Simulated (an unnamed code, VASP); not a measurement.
**Ta in VASP and in the unnamed code**

Contents of INCAR:

```
ALGO     = Normal         # electronic algorithm
EDIFF    = 1E-6           # SCF threshold, eV
ENCUT    = 520            # plane-wave cutoff, eV
ISIF     = 2              # what is computed and relaxed
ISMEAR   = -1             # smearing method
LASPH    = T              # aspherical terms in the spheres
LCHARG   = F              # write CHGCAR
LREAL    = F              # projectors in reciprocal space
LWAVE    = F              # write WAVECAR
NBANDS   = 12             # bands
NELM     = 60             # most SCF steps
PREC     = Accurate       # precision mode
SIGMA    = 0.01           # smearing width, eV
```

The input KPOINTS:

```
k-points
0
Gamma
  14 14 14
```

File POSCAR:

```
Ta
1.0
   -1.6276710318      1.6276710318      1.6276710318
    1.6276710318     -1.6276710318      1.6276710318
    1.6276710318      1.6276710318     -1.6276710318
Ta
1
Direct
    0.0000000000      0.0000000000      0.0000000000
```

Input for the unnamed code:

```yaml
crystal:
  lattice:
    - [-1.6276710318, 1.6276710318, 1.6276710318]
    - [1.6276710318, -1.6276710318, 1.6276710318]
    - [1.6276710318, 1.6276710318, -1.6276710318]
  atoms:
    - { symbol: Ta, position: [0.0, 0.0, 0.0] }
hamiltonian:
  xc: lda
  pseudopotentials:
    kind: paw
    paw:
      Ta: "pseudopotentials/Ta.paw"
basis:
  ecutwfc: 420
  fft_grid_basis: typed
kpoints:
  mp_grid: { grid: [14, 14, 14], shift: [0, 0, 0] }
magnetization:
  spin_polarized: false
scf:
  occupations: { method: fermi_dirac, width: 0.01 }
  lower_state_search: "off"
output:
  stress: true
```

Alike in both runs: task single point; functional LDA; k mesh 14 × 14 × 14; occupations fermi-dirac, width 0.01 eV; no spin polarisation.

|  | VASP | unnamed code |
| --- | --- | --- |
| version | VASP 6.6.1 | unnamed code |
| potentials or method | VASP PAW LDA potentials, release 64 (Ta_pv), cutoff 520 eV | plane waves (420 eV) with PAW, scalar-relativistic |
| valence electrons in the cell | 11 | 13 |

The unnamed code gave:

| Item | Value |
| --- | --- |
| pressure (GPa) | 0.0 |

Task: Estimate VASP's values.

Result: Pressure (GPa): 0.9.

LDA's correlation is that of Perdew and Zunger in VASP and of Perdew and Wang (1992) in the unnamed code. VASP's potentials hold 11 valence electrons a cell and the unnamed code's 13, so a difference there can come from the potentials and not from the codes.

Spin-orbit coupling is off throughout.

Time and hardware:

|  | VASP | unnamed code |
| --- | --- | --- |
| wall time | not given | 0.73 s |
| run on | 1 core | 2 threads |
| processor | Intel Xeon 8259CL | Arm Neoverse V1 |
| launch command | `mpirun -np 1 vasp_std > vasp.out` | `dft run input.yaml --threads 2 --pin off --max-ram 5120MiB --backend cpu --events-out ev --progress --plain --runs-dir out` |

Each time is that of a single run on a shared host, so it is rough. A run may also have computed things that aren't shown. The unnamed code was a development build.
